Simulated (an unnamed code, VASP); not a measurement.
# FeNi2: VASP beside the unnamed code

```xyz
3
Lattice="3.7170 0.0000 0.0000 0.0000 3.7170 0.0000 0.0000 0.0000 2.6852" Properties=species:S:1:pos:R:3 pbc="T T T"
Fe    1.8585    1.8585    1.3426
Ni    0.0000    1.8585    0.0000
Ni    1.8585    0.0000    0.0000
```

Alike in both runs: task single point; functional PBE; k mesh 6 × 6 × 6; occupations gaussian, width 0.1 eV; collinear spin.

|  | VASP | unnamed code |
| --- | --- | --- |
| version | VASP 6.6.1 | unnamed code |
| potentials or method | VASP PAW PBE potentials, release 64 (Fe_sv, Ni_sv_GW) | scalar-relativistic, plane waves, PAW |
| plane-wave cutoff (eV) | 690 | 420 |
| valence electrons in the cell | 52 | 52 |

```tsv
	VASP	unnamed code	unnamed code less VASP
gap on the k mesh at the Fermi level (eV)	none	none	-
pressure (GPa)	13.3	15.1	+1.74
traceless stress, the component that is largest in VASP (GPa)	-1.25	-1.13	+0.116
net moment per atom (μB)	1.36	1.36	0.000
size of the moment on the site where the two differ most (μB)	2.59	2.62	+0.026
```

Site moments also hang on the region over which each program counts them. A gap of «none» marks a metal or a gap that the smearing closes.

The k mesh is coarse, so the values compare programs but aren't converged.

Time and hardware:

- unnamed code: 7.8 s of wall time on 1 thread of an Arm Neoverse V2, started by `dft run input.yaml --threads 1 --pin off --max-ram 2560MiB --backend cpu --events-out ev --progress --plain --runs-dir out`.

Each run was timed once on a shared host, so it is rough. A run may also have computed things that aren't shown. The unnamed code was a development build. These times show the scale of the cost.
